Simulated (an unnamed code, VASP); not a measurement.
# Two plane-wave programs on P

INCAR

```
ALGO = Normal
EDIFF = 1E-6
ENCUT = 520
GGA = PS
ISIF = 2
ISMEAR = 0
LASPH = True
LCHARG = False
LREAL = False
LWAVE = False
NBANDS = 12
NELM = 60
PREC = Accurate
SIGMA = 0.15
```

KPOINTS

```
k-points
0
Gamma
  20 20 20
```

File POSCAR:

```
P
1.0
   -1.6642228514      2.4745907642      1.9204037180
    1.6642228514     -2.4745907642      1.9204037180
    1.6642228514      2.4745907642     -1.9204037180
P
2
Direct
    0.8033091100      0.0533091100      0.7500000000
    0.1966908900      0.9466908900      0.2500000000
```

Input for the unnamed code:

```yaml
crystal:
  lattice:
    - [-1.6642228514, 2.4745907642, 1.920403718]
    - [1.6642228514, -2.4745907642, 1.920403718]
    - [1.6642228514, 2.4745907642, -1.920403718]
  atoms:
    - { symbol: P, position: [0.80330911, 0.05330911, 0.75] }
    - { symbol: P, position: [0.19669089, 0.94669089, 0.25] }
basis:
  ecutwfc: 420
kpoints:
  mp_grid: { grid: [20, 20, 20] }
hamiltonian:
  xc: pbesol
scf:
  occupations: { method: gaussian, width: 0.15 }
output:
  forces: true
  stress: true
  eigenvalues: true
```

Alike in both runs: task single point; functional PBEsol; k mesh 20 × 20 × 20; occupations gaussian, width 0.15 eV; no spin polarisation.

|  | VASP | unnamed code |
| --- | --- | --- |
| version | VASP 6.6.1 | unnamed code |
| potentials or method | VASP PAW PBE potentials, release 64 (P) | scalar-relativistic, plane waves, PAW |
| plane-wave cutoff (eV) | 520 | 420 |
| valence electrons in the cell | 10 | 10 |

VASP gave:

```
gap on the k mesh at the Fermi level (eV)                     : none
pressure (GPa)                                                : -0.3
traceless stress, the component that is largest in VASP (GPa) : -3.98
rms of the force components (eV/Å)                            : 0.079
```

Estimate the unnamed code's values.

gap on the k mesh at the Fermi level (eV): none; pressure (GPa): -0.3; traceless stress, the component that is largest in VASP (GPa): -3.90; rms of the force components (eV/Å): 0.101.

VASP's potentials were made for PBE, not for PBEsol. Atom by atom the forces differ by 0.022 eV/Å (rms over components). A gap of «none» marks a metal or a gap that the smearing closes.

Run times:

|  | unnamed code | VASP |
| --- | --- | --- |
| wall time | 13 s | not given |
| run on | 1 thread | 1 core |
| processor | Intel Xeon Platinum 8488C (Sapphire Rapids) | AMD EPYC 9R45 (Zen 5) |
| launch command | `dft run input.yaml --threads 1 --pin off --max-ram 2560MiB --backend cpu --events-out ev --progress --plain --runs-dir out` | `mpirun -np 1 vasp_std > vasp.out` |

Each time is that of a single run on a host shared with other jobs, which can slow it. A run may also have computed things that aren't shown. The unnamed code was a development build.
